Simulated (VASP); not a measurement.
TePb, 2 atoms in the cell. The structure is cubic, space group Fm-3m (No. 225). The conventional cell has a = 6.536 Å, b = 6.536 Å, c = 6.536 Å, α = 90.00°, β = 90.00°, γ = 90.00°. Te (site symmetry m-3m) has 6 Pb at 3.27 Å within 4.3 Å. Within 4.3 Å of Pb (site symmetry m-3m) lie 6 Te at 3.27 Å. 

```yaml
Program: VASP 6.6.1
Task: single point
Functional: r2SCAN
Potentials_or_basis: VASP PAW PBE potentials, release 64 (Te, Pb_d)
Cutoff: 550 eV
k_mesh: 2 × 2 × 2
Occupations: gaussian, width 0.01 eV
Spin: no spin polarisation
Dipole_correction: no
Further_INCAR_settings: ALGO = Normal; EDIFF = 1e-06; NBANDS = 17
```

Potentials or basis: VASP PAW PBE potentials, release 64 (Te, Pb_d).

Run with:

```sh
$ cat potpaw_PBE.64/Te/POTCAR potpaw_PBE.64/Pb_d/POTCAR > POTCAR
$ cp INCAR.step1 INCAR
$ mpirun -np 1 vasp_std > vasp.out
$ cp INCAR.step2 INCAR
$ mpirun -np 1 vasp_std > vasp.out
```

Hardware: 1 thread of AMD EPYC 7R13 Processor (Zen 3), with other jobs on the host.

Q: How long does it take, and how much memory?

A: Wall time 23 s on 1 thread of AMD EPYC 7R13 Processor (Zen 3), on a shared host, peak memory 0.19 GiB. Counts: k points 3.
